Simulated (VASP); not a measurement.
Write the native input for VASP 6.6.1 that does the following.

```
Task                   : single point
Functional             : PBEsol
Potentials or basis    : VASP PAW PBE potentials, release 64 (V_sv, N)
Cutoff                 : 520 eV
k mesh                 : 14 × 10 × 1
Occupations            : gaussian, width 0.1 eV
Spin                   : no spin polarisation
Dipole correction      : yes
Further INCAR settings : ALGO = Fast; EDIFF = 1e-07; NBANDS = 76; ISYM = 0
```

The structure of VN lies in POSCAR:

```
VN
1.0
    2.7103489754      0.0000000000      0.0000000000
   -1.3551744877      3.5186698401      0.0000000000
    0.0000000000      0.0000000000     25.7833812013
V N
7 7
Direct
    0.8686487702      0.7370454696      0.2941710290
    0.5937315611      0.1874172402      0.3585429402
    0.3156314868      0.6312795951      0.4267247901
    0.0380061727      0.0760123744      0.4944741650
    0.7603098837      0.5206215123      0.5622560141
    0.4839076392      0.9678241185      0.6305820390
    0.1992398986      0.3985092275      0.6967449019
    0.1554201159      0.3111100816      0.3012343252
    0.8792101262      0.7583559639      0.3697075786
    0.6026078475      0.2052124489      0.4378931381
    0.3250979963      0.6502019748      0.5057711459
    0.0483512911      0.0967046798      0.5734749273
    0.7696261343      0.5392220367      0.6411071820
    0.5062784957      1.0126181151      0.7073158236
```

One way to write it, as run:

INCAR

```
PREC = Accurate
ENCUT = 520
EDIFF = 1E-7
ISMEAR = 0
SIGMA = 0.1
LREAL = False
LASPH = True
NELM = 80
ALGO = Fast
ISIF = 2
LWAVE = False
LCHARG = False
LDIPOL = True
IDIPOL = 3
DIPOL = 0.5 0.5 0.500
GGA = PS
ISYM = 0
NBANDS = 76
```

KPOINTS

```
Automatic mesh
0
Gamma
  14 10 1
```

Potentials or basis: VASP PAW PBE potentials, release 64 (V_sv, N).

The run is started by

```bash
$ cat potpaw_PBE.64/V_sv/POTCAR potpaw_PBE.64/N/POTCAR > POTCAR
$ mpirun -np 1 vasp_std > vasp.out
```

Results of the run:

| Item | Value |
| --- | --- |
| Largest force | 0.050 eV/Å |
| Band gap on the k mesh | zero (bands 63 and 64 overlap by 0.46 eV) |

Caveat: the PAW data sets were made with another functional, which shifts forces and pressure a little; the run has no spin polarisation.

Wall time 110 min on 1 thread of Oxide Virtual Turin-like Processor (shared host), peak memory 0.93 GiB.
